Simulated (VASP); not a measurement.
The system is Ta3N4.

```xyz
7
Lattice="4.4000 0.0000 0.0000 0.0000 4.4000 0.0000 0.0000 0.0000 4.4000" Properties=species:S:1:pos:R:3 pbc="T T T"
Ta    0.0000    2.2000    2.2000
Ta    2.2000    0.0000    2.2000
Ta    2.2000    2.2000    0.0000
N     2.2000    2.2000    2.2000
N     2.2000    0.0000    0.0000
N     0.0000    2.2000    0.0000
N     0.0000    0.0000    2.2000
```

```yaml
Program: VASP 6.6.1
Task: relaxation of cell and atoms
Functional: PBE
Potentials_or_basis: VASP PAW PBE potentials, release 64 (Ta_pv, N)
Cutoff: 600 eV
k_mesh: 10 × 10 × 10
Occupations: gaussian, width 0.1 eV
Spin: no spin polarisation
```

At the start: pressure -18.9 GPa; volume 12.17 Å³/atom.

Task: Where does the relaxation end?

Result: Over 7 steps the energy falls by 51.7 meV/atom and the volume is 11.35 Å³/atom (-6.8 %); space group Pm-3m (No. 221, to 0.1 Å) before and after.

The path:
```
step  energy change (eV)  largest force (eV/Å)  pressure (GPa)  volume (Å³)
   1              0.0000                0.0000          -18.92        85.18
   2              1.5090                0.0000           63.46        68.67
   3             -0.3610                0.0000           -1.09        79.71
   4             -0.3619                0.0000           -0.20        79.48
   5             -0.3619                0.0000            0.24        79.37
   6             -0.3618                0.0000           -0.44        79.54
   7             -0.3620                0.0000            0.01        79.43
```

Final structure:
```xyz
7
Lattice="4.2986 0.0000 0.0000 0.0000 4.2986 0.0000 0.0000 0.0000 4.2986" Properties=species:S:1:pos:R:3 pbc="T T T"
Ta    0.0000    2.1493    2.1493
Ta    2.1493    0.0000    2.1493
Ta    2.1493    2.1493    0.0000
N     2.1493    2.1493    2.1493
N     2.1493    0.0000    0.0000
N     0.0000    2.1493    0.0000
N     0.0000    0.0000    2.1493
```

Caveat: an odd number of electrons without spin polarisation forces a metal; a magnetic or distorted state may lie lower.

The PBE cell relaxation behind this (7 atoms in its input) took 13 min of wall time on one MPI rank of virtual AMD Turin. Launch command: `mpirun -np 1 vasp_std > vasp.out`. The host was shared with other jobs.
